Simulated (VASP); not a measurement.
# MgSe in VASP: settings compared

MgSe is run at these levels: r2SCAN, PBE; tasks: single point.

All numbers are computed with VASP 6.6.1; they aren't measurements. Logs are shortened: lines on timing, memory, paths and dates and some standing lists are left out, and cuts for length are marked.

### 1 The cell of the first run

It takes space group Fm-3m (No. 225, cubic). Conventional cell: a = 5.164 Å, b = 5.164 Å, c = 5.164 Å, α = 90.00°, β = 90.00°, γ = 90.00°. Mg (site symmetry m-3m) has 6 Se at 2.58 Å within 3.4 Å. Se (site symmetry m-3m) has 6 Mg at 2.58 Å within 3.4 Å.

### 2 Single point, r2SCAN (strain -5.6%)

Contents of POSCAR:

```
MgSe
1.0
    0.0000000000      2.5819496659      2.5819496659
    2.5819496659      0.0000000000      2.5819496659
    2.5819496659      2.5819496659      0.0000000000
Mg Se
1 1
Direct
    0.0000000000      0.0000000000      0.0000000000
    0.5000000000      0.5000000000      0.5000000000
```

Contents of INCAR.step1:

```
SYSTEM = MgSe
ALGO = Normal
EDIFF = 1E-5
ENCUT = 660
GGA = PE
GGA_COMPAT = .False.
ISMEAR = 0
LASPH = .True.
LCHARG = .False.
LREAL = .False.
LWAVE = .True.
NBANDS = 11
NELM = 120
PREC = Accurate
SIGMA = 0.01
```

Contents of INCAR.step2:

```
SYSTEM = MgSe
ALGO = Normal
EDIFF = 1E-6
ENCUT = 660
GGA_COMPAT = .False.
ISIF = 2
ISMEAR = 0
ISTART = 1
LASPH = .True.
LCHARG = .False.
LMIXTAU = .True.
LREAL = .False.
LWAVE = .False.
METAGGA = R2SCAN
NBANDS = 11
NELM = 120
PREC = Accurate
SIGMA = 0.01
```

Contents of KPOINTS:

```
k-points
0
Gamma
  8 8 8
  0 0 0
```

Potentials or basis: VASP PAW PBE potentials, release 64 (Mg, Se).

Launch:

```
> cat potpaw_PBE.64/Mg/POTCAR potpaw_PBE.64/Se/POTCAR > POTCAR
> cp INCAR.step1 INCAR
> mpirun -np 1 vasp_std > vasp.out
> cp INCAR.step2 INCAR
> mpirun -np 1 vasp_std > vasp.out
```

OUTCAR:

```text
SYSTEM = MgSe
   EDIFF = 1E-6
   ENCUT = 660
   ISIF = 2
   ISMEAR = 0
   ISTART = 1
   LASPH = .True.
   LREAL = .False.
   METAGGA = R2SCAN
   NELM = 120
   PREC = Accurate

 ion  position               nearest neighbor table
   1  0.000  0.000  0.000-   2 2.58   2 2.58   2 2.58   2 2.58   2 2.58   2 2.58
   2  0.500  0.500  0.500-   1 2.58   1 2.58   1 2.58   1 2.58   1 2.58   1 2.58

  LATTYP: Found a face centered cubic cell.
 ALAT       =     5.1638993318

  Lattice vectors:

 A1 = (   0.0000000000,   2.5819496659,   2.5819496659)
 A2 = (   2.5819496659,   0.0000000000,   2.5819496659)
 A3 = (   2.5819496659,   2.5819496659,   0.0000000000)

Analysis of symmetry for initial positions (statically):
=====================================================================
 Subroutine PRICEL returns:
 Original cell was already a primitive cell.

 Routine SETGRP: Setting up the symmetry group for a
 face centered cubic supercell.

 Subroutine GETGRP returns: Found 48 space group operations
 (whereof 48 operations were pure point group operations)
 out of a pool of 48 trial point group operations.

The static configuration has the point symmetry O_h .

Analysis of symmetry for dynamics (positions and initial velocities):
=====================================================================
 Subroutine PRICEL returns:
 Original cell was already a primitive cell.

 Routine SETGRP: Setting up the symmetry group for a
 face centered cubic supercell.

 Subroutine GETGRP returns: Found 48 space group operations
 (whereof 48 operations were pure point group operations)
 out of a pool of 48 trial point group operations.

The dynamic configuration has the point symmetry O_h .

 Subroutine INISYM returns: Found 48 space group operations
 (whereof 48 operations are pure point group operations),
 and found     1 'primitive' translations

----------------------------------------------------------------------------------------

                                     Primitive cell

  volume of cell :      34.4249

  direct lattice vectors                    reciprocal lattice vectors
     0.000000000  2.581949666  2.581949666    -0.193652110  0.193652110  0.193652110
     2.581949666  0.000000000  2.581949666     0.193652110 -0.193652110  0.193652110
     2.581949666  2.581949666  0.000000000     0.193652110  0.193652110 -0.193652110

  length of vectors
     3.651428235  3.651428235  3.651428235     0.335415293  0.335415293  0.335415293

  position of ions in fractional coordinates (direct lattice)
     0.000000000  0.000000000  0.000000000
     0.500000000  0.500000000  0.500000000

  ion indices of the primitive-cell ions
   primitive index   ion index
                 1           1
                 2           2

----------------------------------------------------------------------------------------

 KPOINTS: k-points

Automatic generation of k-mesh.
 Grid dimensions read from file:
 generate k-points for:    8    8    8

 Generating k-lattice:

  Cartesian coordinates                     Fractional coordinates (reciprocal lattice)
    -0.024206514  0.024206514  0.024206514     0.125000000  0.000000000  0.000000000
     0.024206514 -0.024206514  0.024206514     0.000000000  0.125000000  0.000000000
     0.024206514  0.024206514 -0.024206514     0.000000000  0.000000000  0.125000000

  Length of vectors
     0.041926912  0.041926912  0.041926912

  Shift w.r.t. Gamma in fractional coordinates (k-lattice)
     0.000000000  0.000000000  0.000000000

 Subroutine IBZKPT returns following result:
 ===========================================

 Found     29 irreducible k-points:

 Following reciprocal coordinates:
            Coordinates               Weight
  0.000000  0.000000  0.000000      1.000000
  0.125000  0.000000  0.000000      8.000000
  0.250000  0.000000  0.000000      8.000000
  0.375000  0.000000  0.000000      8.000000
  0.500000  0.000000  0.000000      4.000000
  0.125000  0.125000  0.000000      6.000000
[... 16 lines left out ...]
  0.500000  0.250000  0.125000     48.000000
 -0.375000  0.250000  0.125000     24.000000
 [... further k-points ...]
   k-points           NKPTS =     29   k-points in BZ     NKDIM =     29   number of bands    NBANDS=     11
   number of dos      NEDOS =    301   number of ions     NIONS =      2
   total plane-waves  NPLWV =  32768
   dimension x,y,z NGX =    32 NGY =   32 NGZ =   32
   dimension x,y,z NGXF=    64 NGYF=   64 NGZF=   64
   ions per type =               1   1
   NGX,Y,Z   is equivalent  to a cutoff of  14.57, 14.57, 14.57 a.u.
   NGXF,Y,Z  is equivalent  to a cutoff of  29.14, 29.14, 29.14 a.u.
 SYSTEM =  MgSe
   PREC   = accura    normal or accurate (medium, high low for compatibility)
   ISTART =      1    job   : 0-new  1-cont  2-samecut
   ICHARG =      0    charge: 1-file 2-atom 10-const
   ISPIN  =      1    spin polarized calculation?
   LNONCOLLINEAR =      F non collinear calculations
   LSORBIT =      F    spin-orbit coupling
   LASPH  =      T    aspherical Exc in radial PAW
   ENCUT  =  660.0 eV  48.51 Ry    6.96 a.u.   7.65  7.65  7.65*2*pi/ulx,y,z
   NELM   =    120;   NELMIN=  2; NELMDL=  0     # of ELM steps
   EDIFF  = 0.1E-05   stopping-criterion for ELM
   LREAL  =      F    real-space projection
   EDIFFG = 0.1E-04   stopping-criterion for IOM
   NSW    =      0    number of steps for IOM
   IBRION =     -1    ionic relax: 0-MD 1-quasi-New 2-CG
   NFREE  =      0    steps in history (QN), initial steepest desc. (CG)
   ISIF   =      2    stress and relaxation
   ISYM   =      2    0-nonsym 1-usesym 2-fastsym
   POTIM  = 0.5000    time-step for ionic-motion
   TEBEG  =    0.0;   TEEND  =   0.0 temperature during run
   PSTRESS=    0.0 pullay stress
   NELECT =       8.0000    total number of electrons
   NUPDOWN=      -1.0000    fix difference up-down
   EMIN   =  10.00;   EMAX   =-10.00  energy-range for DOS
   EFERMI =   0.00;   METHOD = LEGACY
   ISMEAR =     0;   SIGMA  =   0.01  broadening in eV -4-tet -1-fermi 0-gaus
   EFERMI_NEDOS =   21; number of points for ismear=-14 and -15
   IALGO  =     38    algorithm
   IMIX   =      4    mixing-type and parameters
     AMIX     =   0.40;   BMIX     =  1.00
     AMIX_MAG =   1.60;   BMIX_MAG =  1.00
  volume/ion in A,a.u.               =      17.21       116.16
  Fermi-wavevector in a.u.,A,eV,Ry     =   1.006500  1.902009 13.783273  1.013042
  Thomas-Fermi vector in A             =   2.139246
   LORBIT       =      0    0 simple, 1 ext, 2 COOP (PROOUT), +10 PAW based schemes
   METAGGA = R2SCAN    functional components
   LHFCALC =     F    Hartree Fock is set to
   AEXX    =    0.0000 exact exchange contribution
   IVDW    =     0    specifies the selected vdW correction
   LEPSILON=     F    determine dielectric tensor
   LRPA    =     F    only Hartree local field effects (RPA)
 non-spin polarized calculation
 Gauss-broadening in eV      SIGMA  =   0.01
  energy-cutoff  :      660.00
  volume of cell :       34.42
 maximum number of plane-waves:      1363
   NGX = 15   NGY = 15   NGZ = 15

 number of electron       8.0000000 magnetization

 Free energy of the ion-electron system (eV)
  ---------------------------------------------------
  ext. energy  EPLUGINS =         0.00000000
  ---------------------------------------------------
  free energy    TOTEN  =       -21.10462351 eV

  energy without entropy =      -21.10462351  energy(sigma->0) =      -21.10462351

 E-fermi :   4.5549     XC(G=0): -10.5833

 val. band max:        4.4746162086   @ k =   0.0000   0.0000   0.0000
 cond. band min:       7.2093502763   @ k =   0.5000   0.5000   0.0000
 fundamental gap:      2.7347340678
 Fermi energy:         4.5549442677

 k-point     1 :       0.0000    0.0000    0.0000
  band No.  band energies     occupation
      1      -9.9746      2.00000
      2       4.4746      2.00000
      3       4.4746      2.00000
      4       4.4746      2.00000
      5       9.2903      0.00000
      6      12.3742      0.00000
      7      12.3742      0.00000
      8      12.3742      0.00000
      9      15.3227      0.00000
     10      15.3227      0.00000
     11      16.6576      0.00000

 k-point     2 :       0.1250    0.0000    0.0000
  band No.  band energies     occupation
      1      -9.7949      2.00000
      2       3.1786      2.00000
      3       4.3259      2.00000
      4       4.3259      2.00000
      5      10.0470      0.00000
      6      12.3227      0.00000
      7      12.7061      0.00000
      8      12.7062      0.00000
      9      14.4872      0.00000
     10      14.4872      0.00000
     11      17.2999      0.00000

 k-point     3 :       0.2500    0.0000    0.0000
  band No.  band energies     occupation
      1      -9.3030      2.00000
      2       1.0016      2.00000
      3       4.0094      2.00000
      4       4.0094      2.00000
      5       9.8511      0.00000
      6      12.3653      0.00000
      7      12.3653      0.00000
      8      14.1467      0.00000
      9      15.0851      0.00000
     10      15.0851      0.00000
     11      16.4076      0.00000

 k-point     4 :       0.3750    0.0000    0.0000
  band No.  band energies     occupation
      1      -8.6873      2.00000
      2      -0.7853      2.00000
      3       3.7374      2.00000
      4       3.7374      2.00000
      5       9.3744      0.00000
      6      11.6339      0.00000
      7      11.6339      0.00000
      8      15.5863      0.00000
      9      16.8288      0.00000
     10      17.3402      0.00000
     11      17.3402      0.00000
[... 239 lines left out ...]
 k-point    22 :       0.3750    0.2500    0.1250
  band No.  band energies     occupation
      1      -8.9113      2.00000
      2       0.6979      2.00000
      3       2.4788      2.00000
      4       3.5216      2.00000
      5      10.6331      0.00000
      6      10.9721      0.00000
      7      12.1113      0.00000
      8      14.5442      0.00000
      9      15.1867      0.00000
     10      18.7087      0.00000
     11      19.6355      0.00000

 k-point    23 :       0.5000    0.2500    0.1250
  band No.  band energies     occupation
      1      -8.3824      2.00000
      2      -0.3947      2.00000
      3       1.8171      2.00000
      4       3.0960      2.00000
      5      10.2805      0.00000
      6      11.1964      0.00000
      7      12.7149      0.00000
      8      14.3744      0.00000
      9      17.2727      0.00000
     10      19.0778      0.00000
     11      20.0576      0.00000

 k-point    24 :      -0.3750    0.2500    0.1250
  band No.  band energies     occupation
      1      -8.1224      2.00000
      2      -0.9133      2.00000
      3       1.6535      2.00000
      4       2.8825      2.00000
      5      10.2086      0.00000
      6      10.8916      0.00000
      7      13.5114      0.00000
      8      15.1123      0.00000
      9      17.1253      0.00000
     10      18.6519      0.00000
     11      20.6246      0.00000

 [... further k-points ...]
[... 5 lines left out ...]
  --------------------------------------------------------------------------------------
  -------------------------------------------------------------------------------------
  Total        3.4590101      3.4590101      3.4590101      0.0000000      0.0000000     -0.0000000
  in kB      160.9863661    160.9863661    160.9863661      0.0000000      0.0000000     -0.0000000
  external PRESSURE =     160.9863661 kB  Pullay stress =       0.0000000 kB

 VOLUME and BASIS-vectors are now :
 -----------------------------------------------------------------------------
  energy-cutoff  :      660.00
  volume of cell :       34.42
      direct lattice vectors                 reciprocal lattice vectors
     0.000000000  2.581949666  2.581949666    -0.193652110  0.193652110  0.193652110
     2.581949666  0.000000000  2.581949666     0.193652110 -0.193652110  0.193652110
     2.581949666  2.581949666  0.000000000     0.193652110  0.193652110 -0.193652110

 POSITION                                       TOTAL-FORCE (eV/Angst)
 -----------------------------------------------------------------------------------
      0.00000      0.00000      0.00000         0.000000     -0.000000     -0.000000
      2.58195      2.58195      2.58195        -0.000000      0.000000      0.000000
 -----------------------------------------------------------------------------------
    total drift:                               -0.000000     -0.000000      0.000000

  FREE ENERGIE OF THE ION-ELECTRON SYSTEM (eV)
  ---------------------------------------------------
  free  energy   TOTEN  =       -21.1046235141 eV

  energy  without entropy=      -21.1046235141  energy(sigma->0) =      -21.10462351
```

It took 1.9 min on 1 thread of Intel Xeon 8259CL, shared host; peak memory 0.19 GiB.

Results:

```yaml
Free_energy: -21.1046 eV
Pressure: 16.1 GPa
Band_gap_on_the_k_mesh: 2.73 eV (least direct gap 4.82 eV)
```

Levels at points of the mesh, in eV from the valence-band top:
```
           k point  band 2  band 3  band 4  band 5  band 6  band 7
(0.00, 0.00, 0.00)    0.00    0.00    0.00    4.82    7.90    7.90
(0.50, 0.00, 0.00)   -5.98   -0.84   -0.84    4.73    6.89    6.89
(0.50, 0.50, 0.00)   -5.32   -2.27   -2.27    2.73    3.97   13.97
```

Caveat: the cell differs from its parent crystal (strain -5.6%); the cell stands under pressure; the PAW data sets were made with another functional, which shifts forces and pressure a little. A k mesh can miss the band edges.

### 3 Single point, r2SCAN

This run uses another cell than the first one, of 20.49 Å³/atom.

Contents of POSCAR:

```
MgSe
1.0
    0.0000000000      2.7362756103      2.7362756103
    2.7362756103      0.0000000000      2.7362756103
    2.7362756103      2.7362756103      0.0000000000
Mg Se
1 1
Direct
    0.0000000000      0.0000000000      0.0000000000
    0.5000000000      0.5000000000      0.5000000000
```

Contents of INCAR.step1:

```
PREC = Accurate
ENCUT = 660
ISMEAR = 0
SIGMA = 0.01
LREAL = F
LASPH = T
NELM = 120
NBANDS = 11
GGA = PE
ALGO = Normal
EDIFF = 1E-5
LWAVE = T
LCHARG = F
GGA_COMPAT = F
```

Contents of INCAR.step2:

```
PREC = Accurate
ENCUT = 660
EDIFF = 1E-6
ISMEAR = 0
SIGMA = 0.01
LREAL = F
LASPH = T
NELM = 120
ALGO = Normal
ISIF = 2
LWAVE = F
LCHARG = F
METAGGA = R2SCAN
LMIXTAU = T
NBANDS = 11
ISTART = 1
GGA_COMPAT = F
```

Contents of KPOINTS:

```
regular mesh
0
Gamma
  8 8 8
```

Potentials or basis: VASP PAW PBE potentials, release 64 (Mg, Se).

Launch:

```
> cat potpaw_PBE.64/Mg/POTCAR potpaw_PBE.64/Se/POTCAR > POTCAR
> cp INCAR.step1 INCAR
> mpirun -np 1 vasp_std > vasp.out
> cp INCAR.step2 INCAR
> mpirun -np 1 vasp_std > vasp.out
```

It took 1.9 min on 1 thread of Intel Xeon 8259CL, shared host; peak memory 0.19 GiB.

Results (log left out):

* Free energy: -21.3814 eV
* Pressure: -0.3 GPa
* Band gap on the k mesh: 2.44 eV (least direct gap 3.41 eV)

Levels at points of the mesh, in eV from the valence-band top:
```tsv
k point	band 2	band 3	band 4	band 5	band 6	band 7
(0.00, 0.00, 0.00)	0.00	0.00	0.00	3.41	8.03	8.03
(0.50, 0.00, 0.00)	-4.91	-0.60	-0.60	4.51	6.70	6.70
(0.50, 0.50, 0.00)	-4.26	-1.79	-1.79	2.44	4.56	12.74
```

Caveat: the PAW data sets were made with another functional, which shifts forces and pressure a little.

### 4 Single point, PBE (uniaxial x strain +4.9%)

Contents of INCAR:

```
PREC = Accurate ; ENCUT = 600
EDIFF = 1E-6 ; ISMEAR = -1
SIGMA = 0.02 ; LREAL = False
LASPH = True ; NELM = 120
ALGO = Normal ; ISIF = 2
LWAVE = False ; LCHARG = False
GGA = PE ; NBANDS = 11
GGA_COMPAT = False
```

Contents of KPOINTS:

```
Automatic mesh
0
Gamma
  8 8 8
```

Contents of POSCAR:

```
MgSe
1.0
    0.0000000000      2.7362756103      2.7362756103
    2.8692586050      0.0000000000      2.7362756103
    2.8692586050      2.7362756103      0.0000000000
Mg Se
1 1
Direct
    0.0000000000      0.0000000000      0.0000000000
    0.5000000000      0.5000000000      0.5000000000
```

Launch:

```
> cat potpaw_PBE.64/Mg/POTCAR potpaw_PBE.64/Se/POTCAR > POTCAR
> mpirun -np 1 vasp_std > vasp.out
```

Run time: 37 s. Hardware: 1 thread of Intel Xeon 8259CL, shared host; peak memory 0.2 GiB.

Results (log left out):

* Free energy: -7.4704 eV
* Pressure: -1.5 GPa
* Band gap on the k mesh: 1.51 eV (least direct gap 2.08 eV)

Stress tensor (GPa, compression positive):
```
-3.48  0.00  0.00
 0.00 -0.46  0.00
 0.00  0.00 -0.46
```

Levels at points of the mesh, in eV from the valence-band top:
```tsv
k point	band 2	band 3	band 4	band 5	band 6	band 7
(0.00, 0.00, 0.00)	-0.21	-0.21	0.00	2.08	7.01	7.45
(0.50, 0.00, 0.00)	-4.78	-0.73	-0.59	3.59	5.71	6.12
(0.50, 0.50, 0.00)	-4.09	-2.05	-1.64	1.51	3.95	10.78
(0.00, 0.50, 0.50)	-4.10	-1.66	-1.66	1.72	4.09	10.71
```

Caveat: the cell differs from its parent crystal (uniaxial x strain +4.9%). A k mesh can miss the band edges.

### 5 Single point, PBE (uniaxial z strain +5.8%)

Contents of INCAR:

```
PREC = Accurate ; ENCUT = 600
EDIFF = 1E-6 ; ISMEAR = -1
SIGMA = 0.02 ; LREAL = F
LASPH = T ; NELM = 120
ALGO = Normal ; ISIF = 2
LWAVE = F ; LCHARG = T
GGA = PE ; LELF = T
LVHAR = T ; NBANDS = 11
GGA_COMPAT = F
```

KPOINTS is that of step 4.

Contents of POSCAR:

```
MgSe
1.0
    0.0000000000      2.7362756103      2.8936114579
    2.7362756103      0.0000000000      2.8936114579
    2.7362756103      2.7362756103      0.0000000000
Mg Se
1 1
Direct
    0.0000000000      0.0000000000      0.0000000000
    0.5000000000      0.5000000000      0.5000000000
```

Launch:

```
> cat potpaw_PBE.64/Mg/POTCAR potpaw_PBE.64/Se/POTCAR > POTCAR
> mpirun -np 1 vasp_std > vasp.out
```

Run time: 38 s. Hardware: 1 thread of Intel Xeon 8259CL, shared host; peak memory 0.2 GiB.

It converged, with:

```
Free energy            : -7.4619 eV
Pressure               : -1.8 GPa
Band gap on the k mesh : 1.48 eV (least direct gap 2.02 eV)
```

Stress tensor (GPa, compression positive):
```
-0.72  0.00  0.00
 0.00 -0.72  0.00
 0.00  0.00 -4.06
```

Levels at points of the mesh, in eV from the valence-band top:
| k point | band 1 | band 2 | band 3 | band 4 | band 5 | band 6 | band 7 | band 8 |
| --- | --- | --- | --- | --- | --- | --- | --- | --- |
| (0.00, 0.00, 0.00) | -12.75 | -0.25 | -0.25 | 0.00 | 2.02 | 6.95 | 7.46 | 7.46 |
| (0.50, 0.00, 0.00) | -11.78 | -4.76 | -0.75 | -0.59 | 3.56 | 5.66 | 6.12 | 7.96 |
| (0.50, 0.50, 0.00) | -11.63 | -4.08 | -1.64 | -1.64 | 1.71 | 4.11 | 10.55 | 11.65 |
| (0.50, 0.00, 0.50) | -11.45 | -4.06 | -2.10 | -1.61 | 1.48 | 3.94 | 10.57 | 11.11 |

Caveat: the cell differs from its parent crystal (uniaxial z strain +5.8%). A k mesh can miss the band edges.

### 6 Overview

```csv
level,cell,cutoff (eV),smearing,gap on the mesh (eV),pressure (GPa)
r2SCAN,"a = 3.651 Å, angles 60.0°, 2 atoms",660,gaussian 0.01 eV,2.73,16.1
r2SCAN,"a = 3.870 Å, angles 60.0°, 2 atoms",660,gaussian 0.01 eV,2.44,-0.3
PBE,"a = 3.870, b = 3.965, c = 3.965 Å, angles 58.4, 60.8, 60.8°, 2 atoms",600,fermi-dirac 0.02 eV,1.51,-1.5
PBE,"a = 3.982, b = 3.982, c = 3.870 Å, angles 60.9, 60.9, 58.1°, 2 atoms",600,fermi-dirac 0.02 eV,1.48,-1.8
```

Alike in all rows: task single point; potentials or basis VASP PAW PBE potentials, release 64 (Mg, Se); no spin polarisation; k mesh 8 × 8 × 8.

Caveats: the PAW data sets were made with another functional, which shifts forces and pressure a little (at least some runs); the cell stands under pressure (at least some runs).

Total energies depend on the potentials used, so only differences within one code and one set of settings carry meaning.
